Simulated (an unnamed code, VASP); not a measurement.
# One calculation of Ca, two programs

File INCAR:

```
ALGO = Fast
EDIFF = 1E-6
EDIFFG = -0.01
ENCUT = 600
GGA = PS
IBRION = 2
ISIF = 3
ISMEAR = 0
LASPH = True
LCHARG = False
LREAL = False
LWAVE = False
NELM = 80
NSW = 80
PREC = Accurate
SIGMA = 0.1
```

File KPOINTS:

```
k-points
0
Gamma
  12 12 8
```

Contents of POSCAR:

```
Ca
1.0
    3.8269920035      0.0000000000      0.0000000000
   -1.9134960017      3.3142722951      0.0000000000
    0.0000000000      0.0000000000      6.4157773592
Ca
2
Direct
    0.3333333333      0.6666666667      0.2500000000
    0.6666666667      0.3333333333      0.7500000000
```

Input for the unnamed code:

```yaml
crystal:
  lattice:
    - [3.8269920035, 0.0, 0.0]
    - [-1.9134960017, 3.3142722951, 0.0]
    - [0.0, 0.0, 6.4157773592]
  atoms:
    - { symbol: Ca, position: [0.3333333333, 0.6666666667, 0.25] }
    - { symbol: Ca, position: [0.6666666667, 0.3333333333, 0.75] }
basis:
  ecutwfc: 420
kpoints:
  mp_grid: { grid: [12, 12, 8] }
hamiltonian:
  xc: pbesol
scf:
  occupations: { method: gaussian, width: 0.1 }
output:
  forces: true
  stress: true
  eigenvalues: true
  write_density: true
  write_potential: true
  elf: true
  volumetric_format: npy
relax:
  adjacent_minimum: "off"
  f_tol: 0.01
  max_steps: 60
  cell: { stress_tol: 0.1 }
```

Alike in both runs: task relaxation of cell and atoms; functional PBEsol; k mesh 12 × 12 × 8; occupations gaussian, width 0.1 eV; no spin polarisation.

|  | VASP | unnamed code |
| --- | --- | --- |
| version | VASP 6.6.1 | unnamed code |
| potentials or method | VASP PAW PBE potentials, release 64 (Ca_sv) | scalar-relativistic, plane waves, PAW |
| plane-wave cutoff (eV) | 600 | 420 |
| valence electrons in the cell | 20 | 20 |

```tsv
	VASP	unnamed code	unnamed code less VASP
gap on the k mesh at the Fermi level, each at its own relaxed structure (eV)	none	none	-
relaxed volume (Å³/atom)	40.83	40.74	-0.085
relaxed length of the cell vector where the two differ most in proportion (Å)	6.349	6.339	-0.0103
```

VASP's potentials were made for PBE, not for PBEsol. A gap of «none» marks a metal or a gap that the smearing closes.

Run times:

|  | unnamed code | VASP |
| --- | --- | --- |
| wall time | 15 s | not given |
| run on | 1 thread | 1 core |
| processor | Intel Xeon Platinum 8488C (Sapphire Rapids) | virtual AMD Turin |
| launch command | `dft run input.yaml --threads 1 --pin off --max-ram 2560MiB --backend cpu --events-out ev --progress --plain --runs-dir out` | `mpirun -np 1 vasp_std > vasp.out` |

Each time is that of a single run on a shared host, so it is rough. The unnamed code's time covers its whole relaxation, of 4 steps. The unnamed code was a development build. These times show the scale of the cost.
